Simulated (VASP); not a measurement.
Write the native input for VASP 6.6.1 that does the following.

```yaml
Task: electric field gradients
Functional: r2SCAN
Potentials_or_basis: VASP PAW PBE potentials, release 64 (Nb_sv, H)
Cutoff: 520 eV
k_mesh: 10 × 10 × 10
Occupations: fermi-dirac, width 0.05 eV
Spin: no spin polarisation
Dipole_correction: no
Further_INCAR_settings: ALGO = Normal; EDIFF = 1e-08; NBANDS = 14
```

The system is NbH2.

```
Nb H
1.0
     0.00000    2.28456    2.28456
     2.28456    0.00000    2.28456
     2.28456    2.28456    0.00000
Nb H
1 2
Direct
  0.90625 0.03125 0.03125
  0.34375 0.21875 0.21875
  0.75000 0.75000 0.75000
```

This cell differs from its parent crystal: shortest bond scaled by 0.75.

These files were run (other wordings do the same):

POSCAR

```
NbH2
1.0
    0.0000000000      2.2845582332      2.2845582332
    2.2845582332      0.0000000000      2.2845582332
    2.2845582332      2.2845582332      0.0000000000
Nb H
1 2
Direct
   -0.0937500000      0.0312500000      0.0312500000
    0.3437500000      0.2187500000      0.2187500000
    0.7500000000      0.7500000000      0.7500000000
```

INCAR.step1

```
ALGO = Normal
EDIFF = 1E-4
ENCUT = 520
GGA = PE
ISMEAR = -1
LASPH = T
LCHARG = F
LREAL = F
LWAVE = T
NBANDS = 14
NELM = 80
PREC = Accurate
SIGMA = 0.05
```

INCAR.step2

```
ALGO = Normal
EDIFF = 1E-8
ENCUT = 520
ISIF = 2
ISMEAR = -1
ISTART = 1
LASPH = T
LCHARG = F
LEFG = T
LMIXTAU = T
LREAL = F
LWAVE = F
METAGGA = R2SCAN
NBANDS = 14
NELM = 80
PREC = Accurate
SIGMA = 0.05
```

KPOINTS

```
k-points
0
Gamma
  10 10 10
```

Potentials or basis: VASP PAW PBE potentials, release 64 (Nb_sv, H).

Run with:

```console
$ cat potpaw_PBE.64/Nb_sv/POTCAR potpaw_PBE.64/H/POTCAR > POTCAR
$ cp INCAR.step1 INCAR
$ mpirun -np 1 vasp_std > vasp.out
$ cp INCAR.step2 INCAR
$ mpirun -np 1 vasp_std > vasp.out
```

It gave:

| Item | Value |
| --- | --- |
| Pressure | 13.8 GPa |
| Largest force | 7.795 eV/Å |
| Band gap on the k mesh | zero (an odd number of electrons rules out a gap without spin polarisation) |
| Largest electric field gradient by atom | Nb -69.1; H +26.0, -5.3 V/Å² |

Caveat: the cell differs from its parent crystal (shortest bond scaled by 0.75); the cell stands under pressure; without QUAD_EFG the Cq values of the log hold for a quadrupole moment of 1 mb, not for the nuclei; the PAW data sets were made with another functional, which shifts forces and pressure a little.

Run time: 100 s on 1 thread of AMD EPYC 9R45 96-Core Processor (Zen 5) (shared host), peak memory 0.14 GiB.
